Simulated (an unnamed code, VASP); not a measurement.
## Two plane-wave programs on Sn4Se5

```xyz
9
Lattice="4.2862 0.0000 0.0000 -2.1431 3.7120 0.0000 0.0000 0.0000 28.9987" Properties=species:S:1:pos:R:3 pbc="T T T"
Se    0.0000    2.4746    7.5000
Se    0.0000    0.0000   10.9997
Se    2.1431    1.2373   14.4994
Se    0.0000    2.4746   17.9990
Se    0.0000    0.0000   21.4987
Sn    2.1431    1.2373    9.2498
Sn    0.0000    2.4746   12.7495
Sn    0.0000    0.0000   16.2492
Sn    2.1431    1.2373   19.7489
```

Alike in both runs: task single point; functional PBE; k mesh 9 × 9 × 1; occupations gaussian, width 0.05 eV; no spin polarisation.

```csv
,VASP,unnamed code
version,VASP 6.6.1,unnamed code
potentials or method,"VASP PAW PBE potentials, release 64 (Se, Sn_d)","scalar-relativistic, plane waves, PAW"
plane-wave cutoff (eV),520,420
valence electrons in the cell,86,136
```

```tsv
	VASP	unnamed code	unnamed code less VASP
gap on the k mesh at the Fermi level (eV)	none	none	-
rms of the force components (eV/Å)	0.699	0.700	+0.0010
```

A gap of «none» marks a metal or a gap that the smearing closes. VASP's potentials hold 86 valence electrons a cell and the unnamed code's 136, so a difference there can come from the potentials and not from the codes. The unnamed code's warnings: xc potential rough in thin density.

Run times:

- unnamed code: 80 s of wall time on 1 thread of an Intel Xeon at 2.7 GHz, started by `dft run input.yaml --threads 1 --pin off --max-ram 2560MiB --backend cpu --events-out ev --progress --plain --runs-dir out`.

Each time is that of a single run on a host shared with other jobs, which can slow it. A time includes anything else that the run computed. The unnamed code was a development build. These times show the scale of the cost.
